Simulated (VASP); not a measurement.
# Al (P6/mmm) in VASP: further runs

Runs on Al. Level: revPBE. Tasks: single point.

Program: VASP 6.6.1. These are calculated values, not measurements. Logs are shortened: lines on timing, memory, paths and dates and some standing lists are left out, and cuts for length are marked.

## (1) The cell of the first run

Symmetry: P6/mmm, No. 191, hexagonal system. The conventional cell has a = 4.725 Å, b = 4.725 Å, c = 2.924 Å, α = 90.00°, β = 90.00°, γ = 120.00°. Al (site symmetry 6/mmm) has 14 Al at 2.92 to 3.09 Å within 3.9 Å. Within 3.6 Å of Al (site symmetry -6m2) lie 11 Al at 2.73 to 3.09 Å.

This isn't the form of Al at room conditions, which is fcc.

## (2) Single point, revPBE (18.84 Å³/atom)

INCAR

```
ALGO     = Normal         # electronic algorithm
EDIFF    = 1E-6           # SCF threshold, eV
ENCUT    = 520            # plane-wave cutoff, eV
GGA      = RE             # functional
ISIF     = 2              # what is computed and relaxed
ISMEAR   = -1             # smearing method
LASPH    = T              # aspherical terms in the spheres
LCHARG   = F              # write CHGCAR
LREAL    = F              # projectors in reciprocal space
LWAVE    = F              # write WAVECAR
NBANDS   = 12             # bands
NELM     = 60             # most SCF steps
PREC     = Accurate       # precision mode
SIGMA    = 0.1            # smearing width, eV
```

KPOINTS

```
k-points
0
Gamma
  9 9 12
```

POSCAR

```
Al
1.0
    4.7246919576      0.0000000000      0.0000000000
   -2.3623459788      4.0917032604      0.0000000000
    0.0000000000      0.0000000000      2.9243489033
Al
3
Direct
    0.0000000000      0.0000000000      0.0000000000
    0.3333333333      0.6666666667      0.5000000000
    0.6666666667      0.3333333333      0.5000000000
```

Potentials or basis: VASP PAW PBE potentials, release 64 (Al).

On the command line:

```console
$ cat potpaw_PBE.64/Al/POTCAR > POTCAR
$ mpirun -np 1 vasp_std > vasp.out
```

OUTCAR:

```text
EDIFF = 1E-6
   ENCUT = 520
   GGA = RE
   ISIF = 2
   ISMEAR = -1
   LASPH = T
   LREAL = F
   NELM = 60
   PREC = Accurate

 ion  position               nearest neighbor table
   1  0.000  0.000  0.000-   2 3.09   3 3.09   2 3.09   3 3.09   3 3.09   3 3.09   2 3.09   2 3.09
                             3 3.09   3 3.09   2 3.09   2 3.09
   2  0.333  0.667  0.500-   3 2.73   3 2.73   3 2.73   1 3.09   1 3.09   1 3.09   1 3.09   1 3.09
                             1 3.09
   3  0.667  0.333  0.500-   2 2.73   2 2.73   2 2.73   1 3.09   1 3.09   1 3.09   1 3.09   1 3.09
                             1 3.09

  LATTYP: Found a hexagonal cell.
 ALAT       =     4.7246919576
 C/A-ratio  =     0.6189501727

  Lattice vectors:

 A1 = (   4.7246919576,   0.0000000000,   0.0000000000)
 A2 = (  -2.3623459788,   4.0917032604,   0.0000000000)
 A3 = (   0.0000000000,   0.0000000000,   2.9243489033)

Analysis of symmetry for initial positions (statically):
=====================================================================
 Subroutine PRICEL returns:
 Original cell was already a primitive cell.

 Routine SETGRP: Setting up the symmetry group for a
 hexagonal supercell.

 Subroutine GETGRP returns: Found 24 space group operations
 (whereof 24 operations were pure point group operations)
 out of a pool of 24 trial point group operations.

The static configuration has the point symmetry D_6h.

Analysis of symmetry for dynamics (positions and initial velocities):
=====================================================================
 Subroutine PRICEL returns:
 Original cell was already a primitive cell.

 Routine SETGRP: Setting up the symmetry group for a
 hexagonal supercell.

 Subroutine GETGRP returns: Found 24 space group operations
 (whereof 24 operations were pure point group operations)
 out of a pool of 24 trial point group operations.

The dynamic configuration has the point symmetry D_6h.

 Subroutine INISYM returns: Found 24 space group operations
 (whereof 24 operations are pure point group operations),
 and found     1 'primitive' translations

----------------------------------------------------------------------------------------

                                     Primitive cell

  volume of cell :      56.5336

  direct lattice vectors                    reciprocal lattice vectors
     4.724691958  0.000000000  0.000000000     0.211654010  0.122198500  0.000000000
    -2.362345979  4.091703260  0.000000000     0.000000000  0.244397000  0.000000000
     0.000000000  0.000000000  2.924348903     0.000000000  0.000000000  0.341956460

  length of vectors
     4.724691958  4.724691958  2.924348903     0.244397000  0.244397000  0.341956460

  position of ions in fractional coordinates (direct lattice)
     0.000000000  0.000000000  0.000000000
     0.333333333  0.666666667  0.500000000
     0.666666667  0.333333333  0.500000000

  ion indices of the primitive-cell ions
   primitive index   ion index
                 1           1
                 2           2
                 3           3

----------------------------------------------------------------------------------------

 KPOINTS: k-points

Automatic generation of k-mesh.
 Grid dimensions read from file:
 generate k-points for:    9    9   12

 Generating k-lattice:

  Cartesian coordinates                     Fractional coordinates (reciprocal lattice)
     0.023517112  0.013577611  0.000000000     0.111111111  0.000000000  0.000000000
     0.000000000  0.027155222  0.000000000     0.000000000  0.111111111  0.000000000
     0.000000000  0.000000000  0.028496372     0.000000000  0.000000000  0.083333333

  Length of vectors
     0.027155222  0.027155222  0.028496372

  Shift w.r.t. Gamma in fractional coordinates (k-lattice)
     0.000000000  0.000000000  0.000000000

 Subroutine IBZKPT returns following result:
 ===========================================

 Found     84 irreducible k-points:

 Following reciprocal coordinates:
            Coordinates               Weight
  0.000000  0.000000  0.000000      1.000000
  0.111111  0.000000  0.000000      6.000000
  0.222222 -0.000000  0.000000      6.000000
  0.333333  0.000000  0.000000      6.000000
  0.444444 -0.000000  0.000000      6.000000
  0.111111  0.111111  0.000000      6.000000
[... 16 lines left out ...]
  0.333333  0.222222  0.083333     24.000000
  0.333333  0.333333  0.083333      4.000000
 [... further k-points ...]
   k-points           NKPTS =     84   k-points in BZ     NKDIM =     84   number of bands    NBANDS=     12
   number of dos      NEDOS =    301   number of ions     NIONS =      3
   total plane-waves  NPLWV =  31104
   dimension x,y,z NGX =    36 NGY =   36 NGZ =   24
   dimension x,y,z NGXF=    72 NGYF=   72 NGZF=   48
   ions per type =               3
   NGX,Y,Z   is equivalent  to a cutoff of  12.67, 12.67, 13.64 a.u.
   NGXF,Y,Z  is equivalent  to a cutoff of  25.33, 25.33, 27.29 a.u.
 SYSTEM =  unknown system
   PREC   = accura    normal or accurate (medium, high low for compatibility)
   ISTART =      0    job   : 0-new  1-cont  2-samecut
   ICHARG =      2    charge: 1-file 2-atom 10-const
   ISPIN  =      1    spin polarized calculation?
   LNONCOLLINEAR =      F non collinear calculations
   LSORBIT =      F    spin-orbit coupling
   LASPH  =      T    aspherical Exc in radial PAW
   ENCUT  =  520.0 eV  38.22 Ry    6.18 a.u.   8.78  8.78  5.44*2*pi/ulx,y,z
   NELM   =     60;   NELMIN=  2; NELMDL= -5     # of ELM steps
   EDIFF  = 0.1E-05   stopping-criterion for ELM
   LREAL  =      F    real-space projection
   EDIFFG = 0.1E-04   stopping-criterion for IOM
   NSW    =      0    number of steps for IOM
   IBRION =     -1    ionic relax: 0-MD 1-quasi-New 2-CG
   NFREE  =      0    steps in history (QN), initial steepest desc. (CG)
   ISIF   =      2    stress and relaxation
   ISYM   =      2    0-nonsym 1-usesym 2-fastsym
   POTIM  = 0.5000    time-step for ionic-motion
   TEBEG  =    0.0;   TEEND  =   0.0 temperature during run
   PSTRESS=    0.0 pullay stress
   NELECT =       9.0000    total number of electrons
   NUPDOWN=      -1.0000    fix difference up-down
   EMIN   =  10.00;   EMAX   =-10.00  energy-range for DOS
   EFERMI =   0.00;   METHOD = LEGACY
   ISMEAR =    -1;   SIGMA  =   0.10  broadening in eV -4-tet -1-fermi 0-gaus
   EFERMI_NEDOS =   21; number of points for ismear=-14 and -15
   IALGO  =     38    algorithm
   IMIX   =      4    mixing-type and parameters
     AMIX     =   0.40;   BMIX     =  1.00
     AMIX_MAG =   1.60;   BMIX_MAG =  1.00
  volume/ion in A,a.u.               =      18.84       127.17
  Fermi-wavevector in a.u.,A,eV,Ry     =   0.887265  1.676688 10.711042  0.787239
  Thomas-Fermi vector in A             =   2.008540
   LORBIT       =      0    0 simple, 1 ext, 2 COOP (PROOUT), +10 PAW based schemes
   GGA     = RE    functional components
   LHFCALC =     F    Hartree Fock is set to
   AEXX    =    0.0000 exact exchange contribution
   IVDW    =     0    specifies the selected vdW correction
   LEPSILON=     F    determine dielectric tensor
   LRPA    =     F    only Hartree local field effects (RPA)
 non-spin polarized calculation
  energy-cutoff  :      520.00
  volume of cell :       56.53
 maximum number of plane-waves:      1541
 NGX is ok and might be reduce to    36
   NGX = 17   NGY = 17   NGZ = 11

 number of electron       9.0000000 magnetization

 Free energy of the ion-electron system (eV)
  ---------------------------------------------------
  ext. energy  EPLUGINS =         0.00000000
  ---------------------------------------------------
  free energy    TOTEN  =       -10.27025410 eV

  energy without entropy =      -10.22433306  energy(sigma->0) =      -10.24729358

 E-fermi :   6.6778     XC(G=0):  -9.6826

 val. band max:        6.6305267055   @ k =   0.2222  -0.0000   0.4167
 cond. band min:       6.6894110900   @ k =   0.2222   0.1111   0.3333
 fundamental gap:      0.0588843845
 Fermi energy:         6.6778090062

 k-point     1 :       0.0000    0.0000    0.0000
  band No.  band energies     occupation
      1      -3.5059      2.00000
      2       4.9159      2.00000
      3       4.9159      2.00000
      4       5.0263      2.00000
      5       5.0263      2.00000
      6       5.3598      2.00000
      7       5.4693      1.99999
      8      12.5236      0.00000
      9      13.5761      0.00000
     10      19.5110      0.00000
     11      19.5936      0.00000
     12      19.6279      0.00000

 k-point     2 :       0.1111    0.0000    0.0000
  band No.  band energies     occupation
      1      -3.3967      2.00000
      2       3.3321      2.00000
      3       4.1521      2.00000
      4       4.4009      2.00000
      5       5.9941      1.99786
      6       6.3261      1.94235
      7       7.0935      0.03084
      8      12.6183      0.00000
      9      13.6574      0.00000
     10      18.1416      0.00000
     11      18.2120      0.00000
     12      18.5416      0.00000

 k-point     3 :       0.2222   -0.0000    0.0000
  band No.  band energies     occupation
      1      -3.0695      2.00000
      2       1.7590      2.00000
      3       3.5400      2.00000
      4       3.7690      2.00000
      5       7.2177      0.00900
      6       7.5512      0.00032
      7       9.2089      0.00000
      8      12.9025      0.00000
      9      13.8617      0.00000
     10      16.1596      0.00000
     11      16.3104      0.00000
     12      17.1630      0.00000
[... 286 lines left out ...]
 k-point    23 :       0.3333    0.2222    0.0833
  band No.  band energies     occupation
      1      -1.3254      2.00000
      2      -0.3582      2.00000
      3       0.6030      2.00000
      4       6.2569      1.97071
      5       8.0952      0.00000
      6       9.9003      0.00000
      7      12.3071      0.00000
      8      12.7858      0.00000
      9      13.3064      0.00000
     10      14.2330      0.00000
     11      14.7503      0.00000
     12      15.4964      0.00000

 k-point    24 :       0.3333    0.3333    0.0833
  band No.  band energies     occupation
      1      -0.4875      2.00000
      2      -0.4543      2.00000
      3      -0.4543      2.00000
      4       7.8481      0.00002
      5       8.0694      0.00000
      6       8.0694      0.00000
      7      12.8932      0.00000
      8      12.8932      0.00000
      9      13.1400      0.00000
     10      15.6158      0.00000
     11      15.6158      0.00000
     12      15.8073      0.00000

 [... further k-points ...]
[... 5 lines left out ...]
  --------------------------------------------------------------------------------------
  -------------------------------------------------------------------------------------
  Total       -1.3756355     -1.3756355     -1.8233311      0.0000000     -0.0000000      0.0000000
  in kB      -38.9858616    -38.9858616    -51.6736685      0.0000000     -0.0000000      0.0000000
  external PRESSURE =     -43.2151305 kB  Pullay stress =       0.0000000 kB

 VOLUME and BASIS-vectors are now :
 -----------------------------------------------------------------------------
  energy-cutoff  :      520.00
  volume of cell :       56.53
      direct lattice vectors                 reciprocal lattice vectors
     4.724691958  0.000000000  0.000000000     0.211654010  0.122198500  0.000000000
    -2.362345979  4.091703260  0.000000000     0.000000000  0.244397000  0.000000000
     0.000000000  0.000000000  2.924348903     0.000000000  0.000000000  0.341956460

 POSITION                                       TOTAL-FORCE (eV/Angst)
 -----------------------------------------------------------------------------------
      0.00000      0.00000      0.00000        -0.000000      0.000000     -0.000000
     -0.00000      2.72780      1.46217         0.000000      0.000000     -0.000000
      2.36235      1.36390      1.46217        -0.000000     -0.000000      0.000000
 -----------------------------------------------------------------------------------
    total drift:                               -0.000000     -0.000000     -0.000000

  FREE ENERGIE OF THE ION-ELECTRON SYSTEM (eV)
  ---------------------------------------------------
  free  energy   TOTEN  =       -10.2702540961 eV

  energy  without entropy=      -10.2243330556  energy(sigma->0) =      -10.24729358
```

It took 47 s on 1 thread of Intel Xeon 8259CL, shared host; peak memory 0.19 GiB.

Results:

```
Free energy            : -10.2703 eV
Pressure               : -4.3 GPa
Band gap on the k mesh : zero (an odd number of electrons rules out a gap without spin polarisation)
```

Levels at points of the mesh, in eV from the Fermi level:
| k point | band 1 | band 2 | band 3 | band 4 | band 5 | band 6 | band 7 | band 8 |
| --- | --- | --- | --- | --- | --- | --- | --- | --- |
| (0.00, 0.00, 0.00) | -10.18 | -1.76 | -1.76 | -1.65 | -1.65 | -1.32 | -1.21 | 5.85 |
| (0.00, 0.00, 0.50) | -6.25 | -5.55 | 1.30 | 1.30 | 1.98 | 2.29 | 2.29 | 2.29 |

Caveat: the cell stands under tension; the PAW data sets were made with another functional, which shifts forces and pressure a little.

## (3) Single point, revPBE (19.54 Å³/atom)

This run uses another cell than the first one, of 19.54 Å³/atom.

INCAR

```
SYSTEM = Al
PREC = Accurate
ENCUT = 520
EDIFF = 1E-7
ISMEAR = -1
SIGMA = 0.1
LREAL = .FALSE.
LASPH = .TRUE.
NELM = 100
ALGO = Normal
ISIF = 2
LWAVE = .FALSE.
LCHARG = .FALSE.
GGA = RE
NBANDS = 12
```

KPOINTS

```
Automatic mesh
0
G
  9 9 12
  0 0 0
```

POSCAR

```
Al
1.0
    4.7823158313      0.0000000000      0.0000000000
   -2.3911579157      4.1416069989      0.0000000000
    0.0000000000      0.0000000000      2.9600152099
Al
3
Direct
    0.0000000000      0.0000000000      0.0000000000
    0.3333333333      0.6666666667      0.5000000000
    0.6666666667      0.3333333333      0.5000000000
```

Potentials or basis: VASP PAW PBE potentials, release 64 (Al).

On the command line:

```console
$ cat potpaw_PBE.64/Al/POTCAR > POTCAR
$ mpirun -np 1 vasp_std > vasp.out
```

Wall time 44 s (1 thread of Intel Xeon 8259CL, shared host); peak memory 0.2 GiB.

It converged, with:

```yaml
Free_energy: -10.2033 eV
Pressure: -5.9 GPa
Band_gap_on_the_k_mesh: zero (an odd number of electrons rules out a gap without spin polarisation)
```

Stress tensor (GPa, compression positive):
```
-5.54  0.00  0.00
 0.00 -5.54  0.00
 0.00  0.00 -6.57
```

Levels at points of the mesh, in eV from the Fermi level:
| k point | band 1 | band 2 | band 3 | band 4 | band 5 | band 6 | band 7 | band 8 | band 9 |
| --- | --- | --- | --- | --- | --- | --- | --- | --- | --- |
| (0.00, 0.00, 0.00) | -9.95 | -1.68 | -1.68 | -1.56 | -1.56 | -1.39 | -1.28 | 5.68 | 6.78 |
| (0.00, 0.00, 0.50) | -6.13 | -5.40 | 1.27 | 1.27 | 1.93 | 2.17 | 2.31 | 2.31 | 2.53 |

Caveat: the cell stands under tension; the PAW data sets were made with another functional, which shifts forces and pressure a little.
